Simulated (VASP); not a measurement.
# Pd in VASP: a series of runs

Runs on Pd. Level: PBEsol. Tasks: single point.

Everything below comes from runs of VASP 6.6.1. Logs are shortened: lines on timing, memory, paths and dates and some standing lists are left out, and cuts for length are marked.

## 1. The cell of the first run

It takes space group I4/mmm (No. 139, tetragonal). Conventional cell: a = 3.154 Å, b = 3.154 Å, c = 3.437 Å, α = 90.00°, β = 90.00°, γ = 90.00°. Within 3.7 Å of Pd (site symmetry 4/mmm) lie 14 Pd at 2.82 to 3.44 Å.

## 2. Single point, PBEsol (strained)

Contents of INCAR:

```
PREC = Accurate
ENCUT = 520
EDIFF = 1E-6
ISMEAR = 0
SIGMA = 0.1
LREAL = F
LASPH = T
NELM = 80
ALGO = Normal
ISIF = 2
LWAVE = F
LCHARG = F
GGA = PS
NBANDS = 11
```

Contents of KPOINTS:

```
Automatic mesh
0
Gamma
  16 16 16
```

Contents of POSCAR:

```
Pd
1.0
   -1.5771707939      1.5771707939      1.7186760839
    1.5771707939     -1.5771707939      1.7186760839
    1.5771707939      1.5771707939     -1.7186760839
Pd
1
Direct
    0.0000000000      0.0000000000      0.0000000000
```

Potentials or basis: VASP PAW PBE potentials, release 64 (Pd).

Started as:

```
> cat potpaw_PBE.64/Pd/POTCAR > POTCAR
> mpirun -np 1 vasp_std > vasp.out
```

OUTCAR:

```text
PREC = Accurate
   ENCUT = 520
   EDIFF = 1E-6
   ISMEAR = 0
   LREAL = F
   LASPH = T
   NELM = 80
   ISIF = 2
   GGA = PS

 ion  position               nearest neighbor table
   1  0.000  0.000  0.000-

  LATTYP: Found a body centered tetragonal cell.
 ALAT       =     3.1543415878
 C/A-ratio  =     1.0897209678

  Lattice vectors:

 A1 = (  -1.5771707939,   1.5771707939,   1.7186760839)
 A2 = (   1.5771707939,  -1.5771707939,   1.7186760839)
 A3 = (   1.5771707939,   1.5771707939,  -1.7186760839)

Analysis of symmetry for initial positions (statically):
=====================================================================
 Subroutine PRICEL returns:
 Original cell was already a primitive cell.

 Routine SETGRP: Setting up the symmetry group for a
 body centered tetragonal supercell.

 Subroutine GETGRP returns: Found 16 space group operations
 (whereof 16 operations were pure point group operations)
 out of a pool of 16 trial point group operations.

The static configuration has the point symmetry D_4h.

Analysis of symmetry for dynamics (positions and initial velocities):
=====================================================================
 Subroutine PRICEL returns:
 Original cell was already a primitive cell.

 Routine SETGRP: Setting up the symmetry group for a
 body centered tetragonal supercell.

 Subroutine GETGRP returns: Found 16 space group operations
 (whereof 16 operations were pure point group operations)
 out of a pool of 16 trial point group operations.

The dynamic configuration has the point symmetry D_4h.

 Subroutine INISYM returns: Found 16 space group operations
 (whereof 16 operations are pure point group operations),
 and found     1 'primitive' translations

----------------------------------------------------------------------------------------

                                     Primitive cell

  volume of cell :      17.1006

  direct lattice vectors                    reciprocal lattice vectors
    -1.577170794  1.577170794  1.718676084     0.000000000  0.317023370  0.290921602
     1.577170794 -1.577170794  1.718676084     0.317023370  0.000000000  0.290921602
     1.577170794  1.577170794 -1.718676084     0.317023370  0.317023370  0.000000000

  length of vectors
     2.815809459  2.815809459  2.815809459     0.430278045  0.430278045  0.448338749

  position of ions in fractional coordinates (direct lattice)
     0.000000000  0.000000000  0.000000000

  ion indices of the primitive-cell ions
   primitive index   ion index
                 1           1

----------------------------------------------------------------------------------------

 KPOINTS: Automatic mesh

Automatic generation of k-mesh.
 Grid dimensions read from file:
 generate k-points for:   16   16   16

 Generating k-lattice:

  Cartesian coordinates                     Fractional coordinates (reciprocal lattice)
     0.000000000  0.019813961  0.018182600     0.062500000 -0.000000000  0.000000000
     0.019813961  0.000000000  0.018182600    -0.000000000  0.062500000  0.000000000
     0.019813961  0.019813961  0.000000000     0.000000000  0.000000000  0.062500000

  Length of vectors
     0.026892378  0.026892378  0.028021172

  Shift w.r.t. Gamma in fractional coordinates (k-lattice)
     0.000000000  0.000000000  0.000000000

 Subroutine IBZKPT returns following result:
 ===========================================

 Found    349 irreducible k-points:

 Following reciprocal coordinates:
            Coordinates               Weight
  0.000000  0.000000  0.000000      1.000000
  0.062500 -0.000000  0.000000      8.000000
  0.125000 -0.000000  0.000000      8.000000
  0.187500 -0.000000  0.000000      8.000000
  0.250000 -0.000000  0.000000      8.000000
  0.312500 -0.000000  0.000000      8.000000
[... 16 lines left out ...]
 -0.125000  0.062500 -0.000000     16.000000
 -0.062500  0.062500  0.000000      4.000000
 [... further k-points ...]
   k-points           NKPTS =    349   k-points in BZ     NKDIM =    349   number of bands    NBANDS=     11
   number of dos      NEDOS =    301   number of ions     NIONS =      1
   total plane-waves  NPLWV =  13824
   dimension x,y,z NGX =    24 NGY =   24 NGZ =   24
   dimension x,y,z NGXF=    48 NGYF=   48 NGZF=   48
   ions per type =               1
   NGX,Y,Z   is equivalent  to a cutoff of  14.17, 14.17, 14.17 a.u.
   NGXF,Y,Z  is equivalent  to a cutoff of  28.34, 28.34, 28.34 a.u.
 SYSTEM =  unknown system
   PREC   = accura    normal or accurate (medium, high low for compatibility)
   ISTART =      0    job   : 0-new  1-cont  2-samecut
   ICHARG =      2    charge: 1-file 2-atom 10-const
   ISPIN  =      1    spin polarized calculation?
   LNONCOLLINEAR =      F non collinear calculations
   LSORBIT =      F    spin-orbit coupling
   LASPH  =      T    aspherical Exc in radial PAW
   ENCUT  =  520.0 eV  38.22 Ry    6.18 a.u.   5.24  5.24  5.24*2*pi/ulx,y,z
   NELM   =     80;   NELMIN=  2; NELMDL= -5     # of ELM steps
   EDIFF  = 0.1E-05   stopping-criterion for ELM
   LREAL  =      F    real-space projection
   EDIFFG = 0.1E-04   stopping-criterion for IOM
   NSW    =      0    number of steps for IOM
   IBRION =     -1    ionic relax: 0-MD 1-quasi-New 2-CG
   NFREE  =      0    steps in history (QN), initial steepest desc. (CG)
   ISIF   =      2    stress and relaxation
   ISYM   =      2    0-nonsym 1-usesym 2-fastsym
   POTIM  = 0.5000    time-step for ionic-motion
   TEBEG  =    0.0;   TEEND  =   0.0 temperature during run
   PSTRESS=    0.0 pullay stress
   NELECT =      10.0000    total number of electrons
   NUPDOWN=      -1.0000    fix difference up-down
   EMIN   =  10.00;   EMAX   =-10.00  energy-range for DOS
   EFERMI =   0.00;   METHOD = LEGACY
   ISMEAR =     0;   SIGMA  =   0.10  broadening in eV -4-tet -1-fermi 0-gaus
   EFERMI_NEDOS =   21; number of points for ismear=-14 and -15
   IALGO  =     38    algorithm
   IMIX   =      4    mixing-type and parameters
     AMIX     =   0.40;   BMIX     =  1.00
     AMIX_MAG =   1.60;   BMIX_MAG =  1.00
  volume/ion in A,a.u.               =      17.10       115.40
  Fermi-wavevector in a.u.,A,eV,Ry     =   1.369003  2.587040 25.499613  1.874169
  Thomas-Fermi vector in A             =   2.494917
   LORBIT       =      0    0 simple, 1 ext, 2 COOP (PROOUT), +10 PAW based schemes
   GGA     = PS    functional components
   LHFCALC =     F    Hartree Fock is set to
   AEXX    =    0.0000 exact exchange contribution
   IVDW    =     0    specifies the selected vdW correction
   LEPSILON=     F    determine dielectric tensor
   LRPA    =     F    only Hartree local field effects (RPA)
 non-spin polarized calculation
 Gauss-broadening in eV      SIGMA  =   0.10
  energy-cutoff  :      520.00
  volume of cell :       17.10
 maximum number of plane-waves:       479
 NGX is ok and might be reduce to    24

 number of electron      10.0000003 magnetization

 Free energy of the ion-electron system (eV)
  ---------------------------------------------------
  ext. energy  EPLUGINS =         0.00000000
  ---------------------------------------------------
  free energy    TOTEN  =        -5.73231321 eV

  energy without entropy =       -5.72413401  energy(sigma->0) =       -5.72822361

 E-fermi :   7.3232     XC(G=0): -12.4759

 val. band max:        7.3148675209   @ k =  -0.3125  -0.4375   0.1875
 cond. band min:       7.3324623718   @ k =  -0.2500  -0.4375   0.1250
 fundamental gap:      0.0175948509
 Fermi energy:         7.3232288434

 k-point     1 :       0.0000    0.0000    0.0000
  band No.  band energies     occupation
      1       1.1788      2.00000
      2       4.8439      2.00000
      3       4.8439      2.00000
      4       5.3036      2.00000
      5       6.2835      2.00000
      6       6.7716      2.00000
      7      25.3742      0.00000
      8      26.7375      0.00000
      9      26.7375      0.00000
     10      32.0668      0.00000
     11      33.2567      0.00000

 k-point     2 :       0.0625   -0.0000    0.0000
  band No.  band energies     occupation
      1       1.3079      2.00000
      2       4.8496      2.00000
      3       4.8688      2.00000
      4       5.3248      2.00000
      5       6.2588      2.00000
      6       6.7502      2.00000
      7      25.3681      0.00000
      8      26.5338      0.00000
      9      26.8645      0.00000
     10      30.9420      0.00000
     11      32.4323      0.00000

 k-point     3 :       0.1250   -0.0000    0.0000
  band No.  band energies     occupation
      1       1.6794      2.00000
      2       4.8647      2.00000
      3       4.8669      2.00000
      4       5.4653      2.00000
      5       6.1988      2.00000
      6       6.7036      2.00000
      7      24.9315      0.00000
      8      25.9619      0.00000
      9      27.2222      0.00000
     10      30.0623      0.00000
     11      31.0735      0.00000

 k-point     4 :       0.1875   -0.0000    0.0000
  band No.  band energies     occupation
      1       2.2301      2.00000
      2       4.7679      2.00000
      3       4.9113      2.00000
      4       5.7937      2.00000
      5       6.1447      2.00000
      6       6.6648      2.00000
      7      23.2827      0.00000
      8      25.4081      0.00000
      9      27.7326      0.00000
     10      30.0149      0.00000
     11      30.3603      0.00000
[... 239 lines left out ...]
 k-point    22 :      -0.1875    0.0625   -0.0000
  band No.  band energies     occupation
      1       2.0574      2.00000
      2       4.7355      2.00000
      3       4.9215      2.00000
      4       5.6412      2.00000
      5       6.2275      2.00000
      6       6.6716      2.00000
      7      24.2177      0.00000
      8      25.6451      0.00000
      9      27.3061      0.00000
     10      29.1129      0.00000
     11      30.3344      0.00000

 k-point    23 :      -0.1250    0.0625   -0.0000
  band No.  band energies     occupation
      1       1.5810      2.00000
      2       4.7576      2.00000
      3       4.9907      2.00000
      4       5.3544      2.00000
      5       6.2908      2.00000
      6       6.6880      2.00000
      7      25.4563      0.00000
      8      26.0542      0.00000
      9      26.8533      0.00000
     10      30.4082      0.00000
     11      31.0323      0.00000

 k-point    24 :      -0.0625    0.0625    0.0000
  band No.  band energies     occupation
      1       1.3192      2.00000
      2       4.7945      2.00000
      3       4.9332      2.00000
      4       5.2934      2.00000
      5       6.3020      2.00000
      6       6.7301      2.00000
      7      25.5158      0.00000
      8      26.5462      0.00000
      9      26.6627      0.00000
     10      31.4759      0.00000
     11      32.2200      0.00000

 [... further k-points ...]

------------------------ aborting loop because EDIFF is reached ----------------------------------------

  FORCE on cell =-STRESS in cart. coord.  units (eV):
  Direction    XX          YY          ZZ          XY          YZ          ZX
  --------------------------------------------------------------------------------------
  -------------------------------------------------------------------------------------
  Total       -2.2293946     -2.2293946     -2.0495784      0.0000000      0.0000000      0.0000000
  in kB     -208.8748037   -208.8748037   -192.0275967      0.0000000      0.0000000      0.0000000
  external PRESSURE =    -203.2590680 kB  Pullay stress =       0.0000000 kB

 VOLUME and BASIS-vectors are now :
 -----------------------------------------------------------------------------
  energy-cutoff  :      520.00
  volume of cell :       17.10
      direct lattice vectors                 reciprocal lattice vectors
    -1.577170794  1.577170794  1.718676084     0.000000000  0.317023370  0.290921602
     1.577170794 -1.577170794  1.718676084     0.317023370  0.000000000  0.290921602
     1.577170794  1.577170794 -1.718676084     0.317023370  0.317023370  0.000000000

 POSITION                                       TOTAL-FORCE (eV/Angst)
 -----------------------------------------------------------------------------------
      0.00000      0.00000      0.00000         0.000000     -0.000000      0.000000
 -----------------------------------------------------------------------------------
    total drift:                                0.000000      0.000000      0.000000

  FREE ENERGIE OF THE ION-ELECTRON SYSTEM (eV)
  ---------------------------------------------------
  free  energy   TOTEN  =        -5.7323132143 eV

  energy  without entropy=       -5.7241340128  energy(sigma->0) =       -5.72822361
```

It took 16 s on 1 thread of Intel Xeon 6975P-C (Granite Rapids), shared host; peak memory 0.19 GiB.

Results:

* Free energy: -5.7323 eV
* Pressure: -20.3 GPa
* Band gap on the k mesh: zero (bands 5 and 6 overlap by 1.24 eV)

Caveat: the cell differs from its parent crystal (strained); the cell stands under tension; the PAW data sets were made with another functional, which shifts forces and pressure a little.

## 3. Single point, PBEsol (strained)

Contents of INCAR:

```
SYSTEM = Pd
PREC = Accurate ; ENCUT = 520
EDIFF = 1E-6 ; ISMEAR = 0
SIGMA = 0.1 ; LREAL = .False.
LASPH = .True. ; NELM = 100
ALGO = Fast ; ISIF = 2
LWAVE = .False. ; LCHARG = .False.
GGA = PS ; NBANDS = 11
```

Contents of KPOINTS:

```
Automatic mesh
0
Gamma
  16 16 16
  0 0 0
```

Contents of POSCAR:

```
Pd
1.0
   -1.6308484672      1.6477662108      1.5372820249
    1.6477662108     -1.6308484672      1.5372820249
    1.7098084191      1.7098084191     -1.5203642814
Pd
1
Direct
    0.0000000000      0.0000000000      0.0000000000
```

Potentials or basis: VASP PAW PBE potentials, release 64 (Pd).

Started as:

```
> cat potpaw_PBE.64/Pd/POTCAR > POTCAR
> mpirun -np 1 vasp_std > vasp.out
```

It took 51 s on 1 thread of Intel Xeon 6975P-C (Granite Rapids), shared host; peak memory 0.31 GiB.

The run converged. Its results:

| Property | Result |
| --- | --- |
| Free energy | -5.6951 eV |
| Pressure | -20.8 GPa |
| Band gap on the k mesh | zero (bands 5 and 6 overlap by 1.27 eV) |

Stress tensor (GPa, compression positive):
```
-20.48  -2.52  -0.32
 -2.52 -20.48  -0.32
 -0.32  -0.32 -21.55
```

Levels at points of the mesh, in eV from the Fermi level:
```csv
k point,band 1,band 2,band 3,band 4,band 5,band 6,band 7,band 8,band 9,band 10
"(0.00, 0.00, 0.00)",-6.06,-2.66,-2.35,-1.88,-1.06,-0.48,17.77,18.79,20.07,25.01
"(0.50, 0.00, 0.00)",-4.20,-3.44,-0.78,-0.27,0.40,1.75,6.89,14.17,15.78,21.58
"(0.50, 0.50, 0.00)",-4.19,-2.73,-1.27,-0.88,0.48,1.54,6.60,15.24,17.31,22.69
"(0.00, 0.00, 0.50)",-4.25,-3.00,-1.15,-0.57,0.29,1.00,5.63,15.73,18.00,23.35
"(0.50, 0.00, 0.50)",-4.20,-3.40,-0.83,-0.30,0.45,1.88,7.10,13.86,15.81,21.25
"(0.50, 0.50, 0.50)",-4.08,-4.07,-0.06,0.25,0.27,7.70,7.82,10.35,14.40,15.06
```

Caveat: the cell differs from its parent crystal (strained); the cell stands under tension; the PAW data sets were made with another functional, which shifts forces and pressure a little.
